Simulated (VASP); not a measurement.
# Ge2Sb (P4/mmm) in VASP: notebook

Ge2Sb is run at these levels: PBE; tasks: single point, relaxation of cell and atoms.

Everything below comes from runs of VASP 6.6.1. Logs are shortened: lines on timing, memory, paths and dates and some standing lists are left out, and cuts for length are marked.

### Step 1. The cell of the first run

The structure is tetragonal, space group P4/mmm (No. 123). Conventional cell: a = 3.805 Å, b = 3.805 Å, c = 5.404 Å, α = 90.00°, β = 90.00°, γ = 90.00°. Within 3.5 Å of Ge (site symmetry 4mm) lie 2 Ge at 2.65 to 2.76 Å and 4 Sb at 3.02 Å. Sb (site symmetry 4/mmm) has 8 Ge at 3.02 Å and 4 Sb at 3.81 Å within 4.0 Å.

The cell was generated, and may not be a known phase.

### Step 2. Single point, PBE

Contents of INCAR:

```
PREC = Accurate
ENCUT = 500
EDIFF = 1E-6
ISMEAR = 0
SIGMA = 0.1
LREAL = False
LASPH = True
NELM = 120
ALGO = Normal
ISIF = 2
LWAVE = False
LCHARG = False
GGA = PE
NBANDS = 24
GGA_COMPAT = False
```

Contents of KPOINTS:

```
Automatic mesh
0
Gamma
  6 6 4
```

Contents of POSCAR:

```
Ge2Sb
1.0
    3.8054028700      0.0000000000      0.0000000000
    0.0000000000      3.8054028700      0.0000000000
    0.0000000000      0.0000000000      5.4039395957
Ge Sb
2 1
Direct
    0.5000000000      0.5000000000      0.2552682232
    0.5000000000      0.5000000000      0.7447317768
    0.0000000000      0.0000000000      0.0000000000
```

Potentials or basis: VASP PAW PBE potentials, release 64 (Ge_d, Sb).

Command:

```
cat potpaw_PBE.64/Ge_d/POTCAR potpaw_PBE.64/Sb/POTCAR > POTCAR
mpirun -np 1 vasp_std > vasp.out
```

OUTCAR:

```text
PREC = Accurate
   ENCUT = 500
   EDIFF = 1E-6
   ISMEAR = 0
   LREAL = False
   LASPH = True
   NELM = 120
   ISIF = 2
   GGA = PE

 ion  position               nearest neighbor table
   1  0.500  0.500  0.255-   2 2.65   2 2.76   3 3.02   3 3.02   3 3.02   3 3.02
   2  0.500  0.500  0.745-   1 2.65   1 2.76   3 3.02   3 3.02   3 3.02   3 3.02
   3  0.000  0.000  0.000-   1 3.02   2 3.02   1 3.02   2 3.02   1 3.02   2 3.02   1 3.02   2 3.02

  LATTYP: Found a simple tetragonal cell.
 ALAT       =     3.8054028700
 C/A-ratio  =     1.4200703001

  Lattice vectors:

 A1 = (   3.8054028700,   0.0000000000,   0.0000000000)
 A2 = (   0.0000000000,   3.8054028700,   0.0000000000)
 A3 = (   0.0000000000,   0.0000000000,   5.4039395957)

Analysis of symmetry for initial positions (statically):
=====================================================================
 Subroutine PRICEL returns:
 Original cell was already a primitive cell.

 Routine SETGRP: Setting up the symmetry group for a
 simple tetragonal supercell.

 Subroutine GETGRP returns: Found 16 space group operations
 (whereof 16 operations were pure point group operations)
 out of a pool of 16 trial point group operations.

The static configuration has the point symmetry D_4h.

Analysis of symmetry for dynamics (positions and initial velocities):
=====================================================================
 Subroutine PRICEL returns:
 Original cell was already a primitive cell.

 Routine SETGRP: Setting up the symmetry group for a
 simple tetragonal supercell.

 Subroutine GETGRP returns: Found 16 space group operations
 (whereof 16 operations were pure point group operations)
 out of a pool of 16 trial point group operations.

The dynamic configuration has the point symmetry D_4h.

 Subroutine INISYM returns: Found 16 space group operations
 (whereof 16 operations are pure point group operations),
 and found     1 'primitive' translations

----------------------------------------------------------------------------------------

                                     Primitive cell

  volume of cell :      78.2549

  direct lattice vectors                    reciprocal lattice vectors
     3.805402870  0.000000000  0.000000000     0.262784266  0.000000000  0.000000000
     0.000000000  3.805402870  0.000000000     0.000000000  0.262784266  0.000000000
     0.000000000  0.000000000  5.403939596     0.000000000  0.000000000  0.185050181

  length of vectors
     3.805402870  3.805402870  5.403939596     0.262784266  0.262784266  0.185050181

  position of ions in fractional coordinates (direct lattice)
     0.500000000  0.500000000  0.255268223
     0.500000000  0.500000000  0.744731777
     0.000000000  0.000000000  0.000000000

  ion indices of the primitive-cell ions
   primitive index   ion index
                 1           1
                 2           2
                 3           3

----------------------------------------------------------------------------------------

 KPOINTS: Automatic mesh

Automatic generation of k-mesh.
 Grid dimensions read from file:
 generate k-points for:    6    6    4

 Generating k-lattice:

  Cartesian coordinates                     Fractional coordinates (reciprocal lattice)
     0.043797378  0.000000000  0.000000000     0.166666667  0.000000000  0.000000000
     0.000000000  0.043797378  0.000000000     0.000000000  0.166666667  0.000000000
     0.000000000  0.000000000  0.046262545     0.000000000  0.000000000  0.250000000

  Length of vectors
     0.043797378  0.043797378  0.046262545

  Shift w.r.t. Gamma in fractional coordinates (k-lattice)
     0.000000000  0.000000000  0.000000000

 Subroutine IBZKPT returns following result:
 ===========================================

 Found     30 irreducible k-points:

 Following reciprocal coordinates:
            Coordinates               Weight
  0.000000  0.000000  0.000000      1.000000
  0.166667  0.000000  0.000000      4.000000
  0.333333  0.000000  0.000000      4.000000
  0.500000  0.000000  0.000000      2.000000
  0.166667  0.166667  0.000000      4.000000
  0.333333  0.166667  0.000000      8.000000
[... 16 lines left out ...]
  0.333333  0.000000  0.500000      4.000000
  0.500000  0.000000  0.500000      2.000000
 [... further k-points ...]
   k-points           NKPTS =     30   k-points in BZ     NKDIM =     30   number of bands    NBANDS=     24
   number of dos      NEDOS =    301   number of ions     NIONS =      3
   total plane-waves  NPLWV =  31360
   dimension x,y,z NGX =    28 NGY =   28 NGZ =   40
   dimension x,y,z NGXF=    56 NGYF=   56 NGZF=   80
   ions per type =               2   1
   NGX,Y,Z   is equivalent  to a cutoff of  12.23, 12.23, 12.31 a.u.
   NGXF,Y,Z  is equivalent  to a cutoff of  24.46, 24.46, 24.61 a.u.
 SYSTEM =  unknown system
   PREC   = accura    normal or accurate (medium, high low for compatibility)
   ISTART =      0    job   : 0-new  1-cont  2-samecut
   ICHARG =      2    charge: 1-file 2-atom 10-const
   ISPIN  =      1    spin polarized calculation?
   LNONCOLLINEAR =      F non collinear calculations
   LSORBIT =      F    spin-orbit coupling
   LASPH  =      T    aspherical Exc in radial PAW
   ENCUT  =  500.0 eV  36.75 Ry    6.06 a.u.   6.94  6.94  9.85*2*pi/ulx,y,z
   NELM   =    120;   NELMIN=  2; NELMDL= -5     # of ELM steps
   EDIFF  = 0.1E-05   stopping-criterion for ELM
   LREAL  =      F    real-space projection
   EDIFFG = 0.1E-04   stopping-criterion for IOM
   NSW    =      0    number of steps for IOM
   IBRION =     -1    ionic relax: 0-MD 1-quasi-New 2-CG
   NFREE  =      0    steps in history (QN), initial steepest desc. (CG)
   ISIF   =      2    stress and relaxation
   ISYM   =      2    0-nonsym 1-usesym 2-fastsym
   POTIM  = 0.5000    time-step for ionic-motion
   TEBEG  =    0.0;   TEEND  =   0.0 temperature during run
   PSTRESS=    0.0 pullay stress
   NELECT =      33.0000    total number of electrons
   NUPDOWN=      -1.0000    fix difference up-down
   EMIN   =  10.00;   EMAX   =-10.00  energy-range for DOS
   EFERMI =   0.00;   METHOD = LEGACY
   ISMEAR =     0;   SIGMA  =   0.10  broadening in eV -4-tet -1-fermi 0-gaus
   EFERMI_NEDOS =   21; number of points for ismear=-14 and -15
   IALGO  =     38    algorithm
   IMIX   =      4    mixing-type and parameters
     AMIX     =   0.40;   BMIX     =  1.00
     AMIX_MAG =   1.60;   BMIX_MAG =  1.00
  volume/ion in A,a.u.               =      26.08       176.03
  Fermi-wavevector in a.u.,A,eV,Ry     =   1.227653  2.319927 20.505767  1.507131
  Thomas-Fermi vector in A             =   2.362608
   LORBIT       =      0    0 simple, 1 ext, 2 COOP (PROOUT), +10 PAW based schemes
   GGA     = PE    functional components
   LHFCALC =     F    Hartree Fock is set to
   AEXX    =    0.0000 exact exchange contribution
   IVDW    =     0    specifies the selected vdW correction
   LEPSILON=     F    determine dielectric tensor
   LRPA    =     F    only Hartree local field effects (RPA)
 non-spin polarized calculation
 Gauss-broadening in eV      SIGMA  =   0.10
  energy-cutoff  :      500.00
  volume of cell :       78.25
 maximum number of plane-waves:      2010
 NGX is ok and might be reduce to    28

 number of electron      32.9999998 magnetization

 Free energy of the ion-electron system (eV)
  ---------------------------------------------------
  ext. energy  EPLUGINS =         0.00000000
  ---------------------------------------------------
  free energy    TOTEN  =       -12.15024844 eV

  energy without entropy =      -12.13688933  energy(sigma->0) =      -12.14356889

 E-fermi :   5.5357     XC(G=0):  -9.7257

 val. band max:        5.3881243750   @ k =   0.3333   0.0000   0.0000
 cond. band min:       5.5448474644   @ k =   0.5000   0.5000   0.0000
 fundamental gap:      0.1567230894
 Fermi energy:         5.5356539874

 k-point     1 :       0.0000    0.0000    0.0000
  band No.  band energies     occupation
      1     -19.3815      2.00000
      2     -19.3027      2.00000
      3     -19.3027      2.00000
      4     -19.2854      2.00000
      5     -19.2808      2.00000
      6     -19.2753      2.00000
[... 16 lines left out ...]
     23      11.2470      0.00000
     24      13.5074      0.00000

 k-point     2 :       0.1667    0.0000    0.0000
  band No.  band energies     occupation
      1     -19.3811      2.00000
      2     -19.3039      2.00000
      3     -19.3025      2.00000
      4     -19.2837      2.00000
      5     -19.2817      2.00000
      6     -19.2738      2.00000
[... 16 lines left out ...]
     23      11.8711      0.00000
     24      13.8044      0.00000

 k-point     3 :       0.3333    0.0000    0.0000
  band No.  band energies     occupation
      1     -19.3802      2.00000
      2     -19.3062      2.00000
      3     -19.3020      2.00000
      4     -19.2834      2.00000
      5     -19.2803      2.00000
      6     -19.2736      2.00000
[... 16 lines left out ...]
     23      13.2050      0.00000
     24      13.9439      0.00000

 k-point     4 :       0.5000    0.0000    0.0000
  band No.  band energies     occupation
      1     -19.3798      2.00000
      2     -19.3073      2.00000
      3     -19.3018      2.00000
      4     -19.2843      2.00000
      5     -19.2786      2.00000
      6     -19.2740      2.00000
[... 16 lines left out ...]
     23      13.8914      0.00000
     24      13.9542      0.00000

 k-point     5 :       0.1667    0.1667    0.0000
  band No.  band energies     occupation
      1     -19.3806      2.00000
      2     -19.3037      2.00000
      3     -19.3037      2.00000
      4     -19.2826      2.00000
      5     -19.2820      2.00000
      6     -19.2732      2.00000
[... 16 lines left out ...]
     23      11.1033      0.00000
     24      13.9852      0.00000

 k-point     6 :       0.3333    0.1667    0.0000
  band No.  band energies     occupation
      1     -19.3797      2.00000
      2     -19.3060      2.00000
      3     -19.3032      2.00000
      4     -19.2846      2.00000
      5     -19.2786      2.00000
      6     -19.2743      2.00000
[... 16 lines left out ...]
     23      13.4697      0.00000
     24      14.1218      0.00000
[... 379 lines left out ...]
 k-point    21 :       0.0000    0.0000    0.5000
  band No.  band energies     occupation
      1     -19.2911      2.00000
      2     -19.2810      2.00000
      3     -19.2797      2.00000
      4     -19.2771      2.00000
      5     -19.2758      2.00000
      6     -19.2687      2.00000
[... 16 lines left out ...]
     23      12.0252      0.00000
     24      12.0252      0.00000

 k-point    22 :       0.1667    0.0000    0.5000
  band No.  band energies     occupation
      1     -19.2905      2.00000
      2     -19.2793      2.00000
      3     -19.2782      2.00000
      4     -19.2776      2.00000
      5     -19.2766      2.00000
      6     -19.2693      2.00000
[... 16 lines left out ...]
     23      10.8853      0.00000
     24      12.6277      0.00000

 k-point    23 :       0.3333    0.0000    0.5000
  band No.  band energies     occupation
      1     -19.2897      2.00000
      2     -19.2787      2.00000
      3     -19.2783      2.00000
      4     -19.2757      2.00000
      5     -19.2754      2.00000
      6     -19.2706      2.00000
[... 16 lines left out ...]
     23      12.0013      0.00000
     24      12.9439      0.00000

 k-point    24 :       0.5000    0.0000    0.5000
  band No.  band energies     occupation
      1     -19.2893      2.00000
      2     -19.2792      2.00000
      3     -19.2792      2.00000
      4     -19.2741      2.00000
      5     -19.2737      2.00000
      6     -19.2712      2.00000
[... 16 lines left out ...]
     23      12.1684      0.00000
     24      12.3093      0.00000

 [... further k-points ...]

------------------------ aborting loop because EDIFF is reached ----------------------------------------

  FORCE on cell =-STRESS in cart. coord.  units (eV):
  Direction    XX          YY          ZZ          XY          YZ          ZX
  --------------------------------------------------------------------------------------
  -------------------------------------------------------------------------------------
  Total       -0.0251328     -0.0251328     -0.1204196      0.0000000      0.0000000      0.0000000
  in kB       -0.5145645     -0.5145645     -2.4654493      0.0000000      0.0000000      0.0000000
  external PRESSURE =      -1.1648594 kB  Pullay stress =       0.0000000 kB

 VOLUME and BASIS-vectors are now :
 -----------------------------------------------------------------------------
  energy-cutoff  :      500.00
  volume of cell :       78.25
      direct lattice vectors                 reciprocal lattice vectors
     3.805402870  0.000000000  0.000000000     0.262784266  0.000000000  0.000000000
     0.000000000  3.805402870  0.000000000     0.000000000  0.262784266  0.000000000
     0.000000000  0.000000000  5.403939596     0.000000000  0.000000000  0.185050181

 POSITION                                       TOTAL-FORCE (eV/Angst)
 -----------------------------------------------------------------------------------
      1.90270      1.90270      1.37945         0.000000      0.000000     -0.038736
      1.90270      1.90270      4.02449        -0.000000      0.000000      0.038736
      0.00000      0.00000      0.00000        -0.000000     -0.000000      0.000000
 -----------------------------------------------------------------------------------
    total drift:                                0.000000      0.000000     -0.000000

  FREE ENERGIE OF THE ION-ELECTRON SYSTEM (eV)
  ---------------------------------------------------
  free  energy   TOTEN  =       -12.1502484433 eV

  energy  without entropy=      -12.1368893282  energy(sigma->0) =      -12.14356889
```

It took 53 s on 1 thread of Intel Xeon 8481C, shared host; peak memory 0.2 GiB.

What came out:

```
Free energy            : -12.1502 eV
Pressure               : -0.1 GPa
Largest force          : 0.039 eV/Å
Band gap on the k mesh : zero (an odd number of electrons rules out a gap without spin polarisation)
```

Forces in eV/Å, atoms in the order of the input:
```
Ge   0.000  0.000 -0.039
Ge   0.000  0.000  0.039
Sb   0.000  0.000  0.000
```

Caveat: spin-orbit coupling is left out, which moves the levels of the heavy elements; an odd number of electrons without spin polarisation forces a metal; a magnetic or distorted state may lie lower.

### Step 3. Relaxation of cell and atoms, PBE

This run uses another cell than the first one, of 20.27 Å³/atom.

Contents of INCAR:

```
  ALGO = Normal
  EDIFF = 1E-7
  EDIFFG = -0.04
  ENCUT = 500
  GGA = PE
  GGA_COMPAT = False
  IBRION = 2
  ISIF = 3
  ISMEAR = 0
  LASPH = True
  LCHARG = False
  LREAL = False
  LWAVE = False
  NELM = 120
  NELMIN = 4
  NSW = 90
  PREC = Accurate
  SIGMA = 0.1
```

Contents of KPOINTS:

```
k-points
0
Gamma
  6 6 4
```

Contents of POSCAR:

```
Ge2Sb
1.0
    3.1688526000      0.0000000000      0.0000000000
    0.0000000000      3.1688526000      0.0000000000
    0.0000000000      0.0000000000      6.0543499800
Ge Sb
2 1
Direct
    0.5000000000      0.5000000000      0.2700000100
    0.5000000000      0.5000000000      0.7299999900
    0.0000000000      0.0000000000      0.0000000000
```

Potentials or basis: VASP PAW PBE potentials, release 64 (Ge_d, Sb).

Command:

```
cat potpaw_PBE.64/Ge_d/POTCAR potpaw_PBE.64/Sb/POTCAR > POTCAR
mpirun -np 1 vasp_std > vasp.out
```

It took 82 s on 1 thread of Intel Xeon 8481C, shared host; peak memory 0.19 GiB.

Results (log left out):

| Quantity | Value |
| --- | --- |
| Free energy | -11.9146 eV |
| Relaxed volume | 25.06 Å³/atom |
| Relaxed cell | a = 3.485 Å, b = 3.485 Å, c = 6.192 Å, α = 90.00°, β = 90.00°, γ = 90.00° |
| Space group after relaxing (to 0.1 Å) | P4/mmm (No. 123) |
| Energy gained by relaxing | 338.9 meV/atom |
| Ionic steps | 6 |
| Pressure after relaxing | 0.1 GPa |
| Largest force after relaxing | 0.004 eV/Å |
| Band gap on the k mesh | zero (an odd number of electrons rules out a gap without spin polarisation) |

Forces in eV/Å, atoms in the order of the input:
```
Ge   0.000  0.000 -0.004
Ge   0.000  0.000  0.004
Sb   0.000  0.000  0.000
```

Step by step:
| step | energy change (eV) | largest force (eV/Å) | pressure (GPa) | volume (Å³) |
| --- | --- | --- | --- | --- |
| 1 | 0.0000 | 1.8677 | 21.95 | 60.80 |
| 2 | -0.7139 | 0.2022 | -6.20 | 88.59 |
| 3 | -0.9801 | 0.3175 | -0.49 | 76.57 |
| 4 | -1.0048 | 0.2239 | -0.25 | 75.98 |
| 5 | -1.0161 | 0.0542 | 0.02 | 75.36 |
| 6 | -1.0166 | 0.0036 | 0.12 | 75.19 |

Final structure:
```
Ge Sb
1.0
     3.48493    0.00000    0.00000
     0.00000    3.48493    0.00000
     0.00000    0.00000    6.19150
Ge Sb
2 1
Direct
  0.50000 0.50000 0.28476
  0.50000 0.50000 0.71524
  0.00000 0.00000 0.00000
```

Levels at points of the mesh, in eV from the Fermi level:
```
           k point  band 14  band 15  band 16  band 17  band 18  band 19
(0.00, 0.00, 0.00)    -0.42    -0.42     0.09     1.64     3.35     3.35
(0.50, 0.00, 0.00)    -4.67    -3.87    -1.48     2.43     2.43     3.61
(0.50, 0.50, 0.00)    -4.92    -4.92    -2.04    -0.77    -0.77    -0.60
(0.00, 0.00, 0.50)    -2.82    -0.12    -0.12     1.99     1.99     2.20
(0.50, 0.00, 0.50)    -4.69    -1.02    -0.49     1.17     2.46     2.49
(0.50, 0.50, 0.50)    -4.65    -4.65    -2.18    -2.18    -0.91     0.59
```

Caveat: the volume moved by over 15 % at a fixed basis, so the end points are rough; spin-orbit coupling is left out, which moves the levels of the heavy elements; an odd number of electrons without spin polarisation forces a metal; a magnetic or distorted state may lie lower.

The gap in the log of VASP goes by the Fermi energy; the results here count the filled bands.